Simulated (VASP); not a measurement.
Write the native input for VASP 6.6.1 that does the following.

```yaml
Task: single point
Functional: PBEsol
Potentials_or_basis: VASP PAW PBE potentials, release 64 (Mo_sv)
Cutoff: 500 eV
k_mesh: 18 × 18 × 18
Occupations: gaussian, width 0.1 eV
Spin: no spin polarisation
Dipole_correction: no
Further_INCAR_settings: ALGO = Normal; EDIFF = 1e-06; NBANDS = 13
```

The structure of Mo lies in POSCAR:

```
Mo
1.0
   -1.5327035643      1.5327035643      1.5327035643
    1.5327035643     -1.5327035643      1.5327035643
    1.5327035643      1.5327035643     -1.5327035643
Mo
1
Direct
    0.0000000000      0.0000000000      0.0000000000
```

The input as run:

INCAR

```
SYSTEM = Mo
  ALGO = Normal
  EDIFF = 1E-6
  ENCUT = 500
  GGA = PS
  GGA_COMPAT = .False.
  ISIF = 2
  ISMEAR = 0
  LASPH = .True.
  LCHARG = .False.
  LREAL = .False.
  LWAVE = .False.
  NBANDS = 13
  NELM = 120
  PREC = Accurate
  SIGMA = 0.1
```

KPOINTS

```
k-points
0
Gamma
  18 18 18
  0 0 0
```

Potentials or basis: VASP PAW PBE potentials, release 64 (Mo_sv).

Command:

```bash
$ cat potpaw_PBE.64/Mo_sv/POTCAR > POTCAR
$ mpirun -np 1 vasp_std > vasp.out
```

Results of the run:

The pressure is 20.7 GPa. The band gap on the k mesh is zero (bands 7 and 8 overlap by 6.04 eV).

Caveat: the cell stands under pressure; the PAW data sets were made with another functional, which shifts forces and pressure a little.

It took 13 s on 1 thread of Intel Xeon 8481C, with other jobs on the host, peak memory 0.15 GiB.
